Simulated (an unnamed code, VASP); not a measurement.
# Y2Lu3F: VASP beside the unnamed code

```
CELL_PARAMETERS angstrom
6.22810 0.00000 0.00000
-3.11405 5.39369 0.00000
0.00000 0.00000 5.99195
ATOMIC_POSITIONS crystal
Y 0.66667 0.33333 0.00000
Y 0.33333 0.66667 0.00000
Lu 0.00000 0.50000 0.50000
Lu 0.50000 0.50000 0.50000
Lu 0.50000 0.00000 0.50000
F 0.00000 0.00000 0.00000
```

Change from the starting cell: species swapped into the LaGa2Rh3 type (P6/mmm, No. 191).

Alike in both runs: task relaxation of cell and atoms; functional PBE; k mesh 6 × 6 × 6; occupations gaussian, width 0.1 eV; no spin polarisation.

|  | VASP | unnamed code |
| --- | --- | --- |
| version | VASP 6.6.1 | unnamed code |
| potentials or method | VASP PAW PBE potentials, release 64 (Y_sv, Lu, F) | scalar-relativistic, plane waves, PAW |
| plane-wave cutoff (eV) | 600 | 420 |
| valence electrons in the cell | 104 | 104 |

The unnamed code gave:

* gap on the k mesh at the Fermi level, each at its own relaxed structure (eV): none
* relaxed volume (Å³/atom): 34.01
* relaxed length of the cell vector where the two differ most in proportion (Å): 6.246

What did VASP give for the same quantities?

gap on the k mesh at the Fermi level, each at its own relaxed structure (eV): none; relaxed volume (Å³/atom): 34.06; relaxed length of the cell vector where the two differ most in proportion (Å): 6.253.

A gap of «none» marks a metal or a gap that the smearing closes.

Neither program's run includes spin-orbit coupling.

Time and hardware:

- unnamed code: 104 s of wall time on 1 thread of an Arm Neoverse V1, started by `dft run input.yaml --threads 1 --pin off --max-ram 2560MiB --backend cpu --events-out ev --progress --plain --runs-dir out`.

Each time is that of a single run on a host shared with other jobs, which can slow it. The unnamed code's time covers its whole relaxation, of 3 steps. The unnamed code was a development build. These times show the scale of the cost.
